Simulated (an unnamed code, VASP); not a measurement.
# WO in VASP and in the unnamed code

```xyz
4
Lattice="2.7897 0.0000 0.0000 -1.3949 2.4160 0.0000 0.0000 0.0000 6.3847" Properties=species:S:1:pos:R:3 pbc="T T T"
W     0.0000    0.0000    0.0000
W     0.0000    0.0000    3.1923
O     0.0000    1.6107    1.5962
O     1.3949    0.8053    4.7885
```

Alike in both runs: functional r2SCAN; k mesh 12 × 12 × 8; occupations gaussian, width 0.1 eV; no spin polarisation; Hubbard terms W d U = 6.2 eV.

The unnamed code relaxed the structure, and its values are those at the end. VASP's run is a single point on that final structure, the one shown.

```csv
,VASP,unnamed code
version,VASP 6.6.1,unnamed code
potentials or method,"VASP PAW PBE potentials, release 64 (W_sv, O)","scalar-relativistic, plane waves, PAW"
plane-wave cutoff (eV),520,500
valence electrons in the cell,40,40
```

```csv
,VASP,unnamed code,unnamed code less VASP
gap on the k mesh at the Fermi level (eV),none,none,-
pressure (GPa),8.1,0.0,-8.06
```

VASP's potentials were made for PBE, not for r2SCAN. The programs project onto different local orbitals, so the same U acts differently, and such runs can settle in different states. A gap of «none» marks a metal or a gap that the smearing closes. The unnamed code's warnings: filled band counts differ across k points.

Spin-orbit coupling is off throughout.

Cost of the runs:

- unnamed code: 112 s of wall time on 1 thread of an Intel Xeon 6975P-C (Granite Rapids), started by `dft run input.yaml --threads 1 --pin off --max-ram 2560MiB --backend cpu --events-out ev --progress --plain --runs-dir out`.

Each run was timed once on a host shared with other jobs, which can slow it. The unnamed code's time covers its whole relaxation, of 10 steps. The unnamed code was a development build. These times show the scale of the cost.
